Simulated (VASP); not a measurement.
# HfTa (Cmmm) in VASP: notebook

The runs below take HfTa through single point, with PBE.

All numbers are computed with VASP 6.6.1; they aren't measurements. Logs are shortened: lines on timing, memory, paths and dates and some standing lists are left out, and cuts for length are marked.

## Step 1: The cell of the first run

The structure is orthorhombic, space group Cmmm (No. 65). Conventional cell: a = 3.425 Å, b = 4.799 Å, c = 4.848 Å, α = 90.00°, β = 90.00°, γ = 90.00°. Within 3.9 Å of Hf (site symmetry mmm) lie 6 Hf at 2.95 to 3.43 Å and 8 Ta at 2.97 to 3.41 Å. Within 3.9 Å of Ta (site symmetry mmm) lie 6 Ta at 2.95 to 3.43 Å and 8 Hf at 2.97 to 3.41 Å.

## Step 2: Single point, PBE

Contents of POSCAR:

```
HfTa
1.0
    1.7127450000     -2.3996000000      0.0000000000
    1.7127450000      2.3996000000      0.0000000000
    0.0000000000      0.0000000000      4.8475500000
Hf Ta
1 1
Direct
    0.0000000000      0.0000000000      0.0000000000
    0.5000000000      0.5000000000      0.5000000000
```

Contents of INCAR.step1:

```
SYSTEM = HfTa
PREC = Accurate ; ENCUT = 400
EDIFF = 1E-6 ; ISMEAR = -1
SIGMA = 0.1 ; LREAL = .False.
LASPH = .True. ; NELM = 120
ALGO = Normal ; ISIF = 2
LWAVE = .False. ; LCHARG = .True.
LMAXMIX = 4 ; GGA = PE
NBANDS = 18 ; GGA_COMPAT = .False.
NEDOS = 2001 ; LORBIT = 11
```

Contents of KPOINTS.step1:

```
Automatic mesh
0
Gamma
  8 8 5
  0 0 0
```

Contents of INCAR.step2:

```
SYSTEM = HfTa
PREC = Accurate ; ENCUT = 400
EDIFF = 1E-6 ; ISMEAR = -5
SIGMA = 0.1 ; LREAL = .False.
LASPH = .True. ; NELM = 120
ALGO = Normal ; ISIF = 2
LWAVE = .False. ; LCHARG = .False.
LMAXMIX = 4 ; GGA = PE
LORBIT = 10 ; NBANDS = 18
NEDOS = 1001 ; ICHARG = 11
GGA_COMPAT = .False.
```

Contents of KPOINTS.step2:

```
Automatic mesh
0
Gamma
  12 12 8
  0 0 0
```

Potentials or basis: VASP PAW PBE potentials, release 64 (Hf_pv, Ta_pv).

On the command line:

```bash
> cat potpaw_PBE.64/Hf_pv/POTCAR potpaw_PBE.64/Ta_pv/POTCAR > POTCAR
> cp INCAR.step1 INCAR
> cp KPOINTS.step1 KPOINTS
> mpirun -np 1 vasp_std > vasp.out
> cp INCAR.step2 INCAR
> cp KPOINTS.step2 KPOINTS
> mpirun -np 1 vasp_std > vasp.out
```

OUTCAR:

```text
SYSTEM = HfTa
   PREC = Accurate
   ENCUT = 400
   EDIFF = 1E-6
   ISMEAR = -5
   LREAL = .False.
   LASPH = .True.
   NELM = 120
   ISIF = 2
   GGA = PE
   LORBIT = 10
   ICHARG = 11

 ion  position               nearest neighbor table
   1  0.000  0.000  0.000-   2 2.97   2 2.97   2 2.97   2 2.97   2 3.41   2 3.41   2 3.41   2 3.41

   2  0.500  0.500  0.500-   1 2.97   1 2.97   1 2.97   1 2.97   1 3.41   1 3.41   1 3.41   1 3.41

  LATTYP: Found a base centered orthorhombic cell.
 ALAT       =     3.4254900000
 B/A-ratio  =     1.4010258386
 C/A-ratio  =     1.4151406076

  Lattice vectors:

 A1 = (   1.7127450000,  -2.3996000000,   0.0000000000)
 A2 = (   1.7127450000,   2.3996000000,   0.0000000000)
 A3 = (   0.0000000000,   0.0000000000,   4.8475500000)

Analysis of symmetry for initial positions (statically):
=====================================================================
 Subroutine PRICEL returns:
 Original cell was already a primitive cell.

 Routine SETGRP: Setting up the symmetry group for a
 base centered orthorhombic supercell.

 Subroutine GETGRP returns: Found  8 space group operations
 (whereof  8 operations were pure point group operations)
 out of a pool of  8 trial point group operations.

The static configuration has the point symmetry D_2h.

Analysis of symmetry for dynamics (positions and initial velocities):
=====================================================================
 Subroutine PRICEL returns:
 Original cell was already a primitive cell.

 Routine SETGRP: Setting up the symmetry group for a
 base centered orthorhombic supercell.

 Subroutine GETGRP returns: Found  8 space group operations
 (whereof  8 operations were pure point group operations)
 out of a pool of  8 trial point group operations.

The dynamic configuration has the point symmetry D_2h.

 Subroutine INISYM returns: Found  8 space group operations
 (whereof  8 operations are pure point group operations),
 and found     1 'primitive' translations

----------------------------------------------------------------------------------------

                                     Primitive cell

  volume of cell :      39.8459

  direct lattice vectors                    reciprocal lattice vectors
     1.712745000 -2.399600000  0.000000000     0.291929038 -0.208368061  0.000000000
     1.712745000  2.399600000  0.000000000     0.291929038  0.208368061  0.000000000
     0.000000000  0.000000000  4.847550000     0.000000000  0.000000000  0.206289775

  length of vectors
[... 83 lines left out ...]
   NELM   =    120;   NELMIN=  2; NELMDL=  0     # of ELM steps
   EDIFF  = 0.1E-05   stopping-criterion for ELM
   LREAL  =      F    real-space projection
[... 7 lines left out ...]
   TEBEG  =    0.0;   TEEND  =   0.0 temperature during run
   PSTRESS=    0.0 pullay stress
   NELECT =      21.0000    total number of electrons
   NUPDOWN=      -1.0000    fix difference up-down
   EMIN   =  10.00;   EMAX   =-10.00  energy-range for DOS
   EFERMI =   0.00;   METHOD = LEGACY
   ISMEAR =    -5;   SIGMA  =   0.10  broadening in eV -4-tet -1-fermi 0-gaus
   EFERMI_NEDOS =   21; number of points for ismear=-14 and -15
   IALGO  =     38    algorithm
   IMIX   =      4    mixing-type and parameters
     AMIX     =   0.40;   BMIX     =  1.00
     AMIX_MAG =   1.60;   BMIX_MAG =  1.00
  volume/ion in A,a.u.               =      19.92       134.45
  Fermi-wavevector in a.u.,A,eV,Ry     =   1.322371  2.498919 23.792032  1.748665
  Thomas-Fermi vector in A             =   2.452057
   LORBIT       =     10    0 simple, 1 ext, 2 COOP (PROOUT), +10 PAW based schemes
   GGA     = PE    functional components
   LHFCALC =     F    Hartree Fock is set to
   AEXX    =    0.0000 exact exchange contribution
   IVDW    =     0    specifies the selected vdW correction
   LEPSILON=     F    determine dielectric tensor
   LRPA    =     F    only Hartree local field effects (RPA)
 non-spin polarized calculation
 Fermi weights with tetrahedron method with Bloechl corrections
  energy-cutoff  :      400.00
  volume of cell :       39.85
 maximum number of plane-waves:       736

 number of electron      20.9999992 magnetization

 Free energy of the ion-electron system (eV)
  ---------------------------------------------------
  ext. energy  EPLUGINS =         0.00000000
  ---------------------------------------------------
  free energy    TOTEN  =       -21.41978433 eV

  energy without entropy =      -21.41978433  energy(sigma->0) =      -21.41978433

 E-fermi :   5.0551     XC(G=0): -11.9625

 val. band max:        5.1064490887   @ k =   0.4167   0.1667   0.2500
 cond. band min:       4.9631680653   @ k =  -0.4167   0.1667   0.1250
 fundamental gap:     -0.1432810235
 Fermi energy:         5.0550527467

 k-point     1 :       0.0000    0.0000    0.0000
  band No.  band energies     occupation
      1     -28.8974      2.00000
      2     -28.5150      2.00000
      3     -28.3355      2.00000
      4     -24.8129      2.00000
      5     -24.5176      2.00000
      6     -24.3779      2.00000
[... 481 lines left out ...]
      5     -24.7414      2.00000
      6     -24.6331      2.00000
[... 10 lines left out ...]
     17      11.4739      0.00000
     18      14.1697      0.00000

 [... further k-points ...]

------------------------ aborting loop because EDIFF is reached ----------------------------------------

  FORCE on cell =-STRESS in cart. coord.  units (eV):
  Direction    XX          YY          ZZ          XY          YZ          ZX
  --------------------------------------------------------------------------------------
  -------------------------------------------------------------------------------------
  Total       -0.0068508      0.1806232      0.0108855      0.0000000      0.0000000      0.0000000
  in kB       -0.2754665      7.2627363      0.4377001      0.0000000      0.0000000      0.0000000
  external PRESSURE =       2.4749900 kB  Pullay stress =       0.0000000 kB

 VOLUME and BASIS-vectors are now :
 -----------------------------------------------------------------------------
  energy-cutoff  :      400.00
  volume of cell :       39.85
      direct lattice vectors                 reciprocal lattice vectors
     1.712745000 -2.399600000  0.000000000     0.291929038 -0.208368061  0.000000000
     1.712745000  2.399600000  0.000000000     0.291929038  0.208368061  0.000000000
     0.000000000  0.000000000  4.847550000     0.000000000  0.000000000  0.206289775

 POSITION                                       TOTAL-FORCE (eV/Angst)
 -----------------------------------------------------------------------------------
      0.00000      0.00000      0.00000        -0.000000      0.000000      0.000000
      1.71274      0.00000      2.42378         0.000000      0.000000      0.000000
 -----------------------------------------------------------------------------------
    total drift:                                0.000000      0.000000      0.000000

  FREE ENERGIE OF THE ION-ELECTRON SYSTEM (eV)
  ---------------------------------------------------
  free  energy   TOTEN  =       -21.4197843320 eV

  energy  without entropy=      -21.4197843320  energy(sigma->0) =      -21.41978433

 total charge

# of ion       s       p       d       tot
------------------------------------------
    1        0.393   6.430   1.663   8.487
    2        0.363   6.132   2.347   8.842
--------------------------------------------------
tot          0.756  12.563   4.010  17.329
```

OSZICAR.step1:

```text
N       E                     dE             d eps       ncg     rms          rms(c)
DAV:   1     0.100115888979E+03    0.10012E+03   -0.99658E+03  2276   0.918E+02
DAV:   2    -0.194464225276E+02   -0.11956E+03   -0.11716E+03  2914   0.271E+02
DAV:   3    -0.222603391328E+02   -0.28139E+01   -0.27754E+01  2716   0.359E+01
DAV:   4    -0.222818246038E+02   -0.21485E-01   -0.21465E-01  2662   0.343E+00
DAV:   5    -0.222819967983E+02   -0.17219E-03   -0.17219E-03  2526   0.283E-01    0.527E+01
DAV:   6    -0.216866931814E+02    0.59530E+00   -0.11433E+00  2512   0.677E+00    0.281E+01
DAV:   7    -0.217961677733E+02   -0.10947E+00   -0.41119E+00  2488   0.661E+00    0.109E+01
DAV:   8    -0.214801248282E+02    0.31604E+00   -0.21942E+00  2570   0.427E+00    0.217E+00
DAV:   9    -0.214763384729E+02    0.37864E-02   -0.39682E-02  2478   0.142E+00    0.121E+00
DAV:  10    -0.214759930395E+02    0.34543E-03   -0.17234E-03  2830   0.202E-01    0.211E-01
DAV:  11    -0.214759921713E+02    0.86821E-06   -0.55904E-05  2550   0.534E-02    0.247E-02
DAV:  12    -0.214759875751E+02    0.45962E-05   -0.31975E-05  2716   0.190E-02    0.221E-02
DAV:  13    -0.214759880270E+02   -0.45190E-06   -0.95769E-07  1352   0.616E-03
   1 F= -.21475988E+02 E0= -.21422526E+02  d E =-.106924E+00
```

Run time: 31 s. Hardware: 1 thread of AMD EPYC 9R45 (Zen 5), shared host; peak memory 0.19 GiB.

What came out:

| Quantity | Value |
| --- | --- |
| Valence electrons inside the program's atomic spheres | Hf 8.49; Ta 8.84 |

Caveat: spin-orbit coupling is left out, which moves the levels of the heavy elements.

## Step 3: Single point, PBE

POSCAR is that of step 2.

Contents of INCAR.step1:

```
ALGO = Normal
EDIFF = 1E-6
ENCUT = 400
GGA = PE
GGA_COMPAT = F
ISIF = 2
ISMEAR = -1
LASPH = T
LCHARG = T
LMAXMIX = 4
LORBIT = 11
LREAL = F
LWAVE = F
NBANDS = 18
NEDOS = 2001
NELM = 120
PREC = Accurate
SIGMA = 0.1
```

Contents of KPOINTS.step1:

```
k-points
0
Gamma
  8 8 5
```

Contents of INCAR.step2:

```
ALGO = Normal
EDIFF = 1E-6
ENCUT = 400
GGA = PE
GGA_COMPAT = F
ICHARG = 11
ISIF = 2
ISMEAR = -5
LASPH = T
LCHARG = F
LMAXMIX = 4
LORBIT = 10
LREAL = F
LWAVE = F
NBANDS = 18
NEDOS = 2001
NELM = 120
PREC = Accurate
SIGMA = 0.1
```

Contents of KPOINTS.step2:

```
k-points
0
Gamma
  12 12 8
```

Potentials or basis: VASP PAW PBE potentials, release 64 (Hf_pv, Ta_pv).

On the command line:

```bash
> cat potpaw_PBE.64/Hf_pv/POTCAR potpaw_PBE.64/Ta_pv/POTCAR > POTCAR
> cp INCAR.step1 INCAR
> cp KPOINTS.step1 KPOINTS
> mpirun -np 1 vasp_std > vasp.out
> cp INCAR.step2 INCAR
> cp KPOINTS.step2 KPOINTS
> mpirun -np 1 vasp_std > vasp.out
```

Wall time 31 s (1 thread of AMD EPYC 9R45 (Zen 5), shared host); peak memory 0.19 GiB.

The run converged. Its results:

```
Valence electrons inside the program's atomic spheres : Hf 8.49; Ta 8.84
```

Levels at points of the mesh, in eV from the Fermi level:
```tsv
k point	band 7	band 8	band 9	band 10	band 11	band 12	band 13	band 14
(0.00, 0.00, 0.00)	-7.48	-3.88	-1.12	1.14	1.15	1.17	1.32	3.65
(0.50, 0.00, 0.00)	-2.92	-2.59	-1.27	-0.88	-0.50	-0.06	3.23	4.20
(0.50, 0.50, 0.00)	-3.85	-3.20	-3.19	-1.05	1.44	3.99	5.02	6.43
(0.00, 0.00, 0.50)	-5.44	-5.22	-0.52	-0.14	0.25	0.58	2.95	3.20
(0.50, 0.00, 0.50)	-3.94	-3.80	-1.18	-0.81	1.23	1.48	3.66	3.88
(0.50, 0.50, 0.50)	-2.61	-2.35	-1.64	-1.35	0.96	1.39	1.81	2.44
```

Caveat: spin-orbit coupling is left out, which moves the levels of the heavy elements.
